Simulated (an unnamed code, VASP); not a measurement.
# One calculation of CoSn3, two programs

File INCAR:

```
PREC = Accurate ; ENCUT = 520
EDIFF = 1E-7 ; ISMEAR = 0
SIGMA = 0.1 ; LREAL = F
LASPH = T ; NELM = 150
ALGO = Fast ; ISIF = 2
LWAVE = F ; LCHARG = F
ISPIN = 2 ; MAGMOM = 0 0 0 0.5
LORBIT = 11 ; LMAXMIX = 4
GGA = PE ; NBANDS = 38
```

File KPOINTS:

```
regular mesh
0
Gamma
  10 10 10
```

POSCAR

```
CoSn3
1.0
    0.0000000000      3.5491965900      3.5491965900
    3.5491965900      0.0000000000      3.5491965900
    3.5491965900      3.5491965900      0.0000000000
Sn Co
3 1
Direct
    0.2500000000      0.2500000000      0.2500000000
    0.7500000000      0.7500000000      0.7500000000
    0.5000000000      0.5000000000      0.5000000000
    0.0000000000      0.0000000000      0.0000000000
```

Input for the unnamed code:

```yaml
crystal:
  lattice:
    - [0.0, 3.5491966044, 3.5491966044]
    - [3.5491966044, 0.0, 3.5491966044]
    - [3.5491966044, 3.5491966044, 0.0]
  atoms:
    - { symbol: Sn, position: [0.25, 0.25, 0.25] }
    - { symbol: Sn, position: [0.75, 0.75, 0.75] }
    - { symbol: Sn, position: [0.5, 0.5, 0.5] }
    - { symbol: Co, position: [0.0, 0.0, 0.0], spin: 0.5 }
basis:
  ecutwfc: 420
kpoints:
  mp_grid: { grid: [10, 10, 10] }
hamiltonian:
  xc: pbe
scf:
  occupations: { method: gaussian, width: 0.1 }
  lower_state_search: "off"
output:
  forces: true
  stress: true
  eigenvalues: true
  populations: true
  write_density: true
  write_potential: true
  elf: true
  volumetric_format: npy
magnetization:
  spin_polarized: true
```

Alike in both runs: task single point; functional PBE; k mesh 10 × 10 × 10; occupations gaussian, width 0.1 eV; collinear spin.

|  | VASP | unnamed code |
| --- | --- | --- |
| version | VASP 6.6.1 | unnamed code |
| potentials or method | VASP PAW PBE potentials, release 64 (Sn_d, Co), cutoff 520 eV | scalar-relativistic, plane waves, PAW |
| valence electrons in the cell | 51 | 59 |

|  | VASP | unnamed code | unnamed code less VASP |
| --- | --- | --- | --- |
| gap on the k mesh at the Fermi level (eV) | none | none | - |
| pressure (GPa) | -0.1 | 0.0 | +0.09 |
| net moment per atom (μB) | 0.24 | 0.24 | +0.004 |
| size of the moment on the site where the two differ most (μB) | 1.21 | 1.23 | +0.025 |

Site moments also hang on the region over which each program counts them. A gap of «none» marks a metal or a gap that the smearing closes. VASP's potentials hold 51 valence electrons a cell and the unnamed code's 59, so a difference there can come from the potentials and not from the codes.

How long it took:

|  | unnamed code | VASP |
| --- | --- | --- |
| wall time | 52 s | not given |
| run on | 1 thread | 1 core |
| processor | Arm Neoverse V2 | Intel Xeon Platinum 8259CL (Skylake/Cascade Lake) |
| launch command | `dft run input.yaml --threads 1 --pin off --max-ram 2560MiB --backend cpu --events-out ev --progress --plain --runs-dir out` | `mpirun -np 1 vasp_std > vasp.out` |

Each time is that of a single run on a shared host, so it is rough. A time includes anything else that the run computed. The unnamed code was a development build. These times show the scale of the cost.
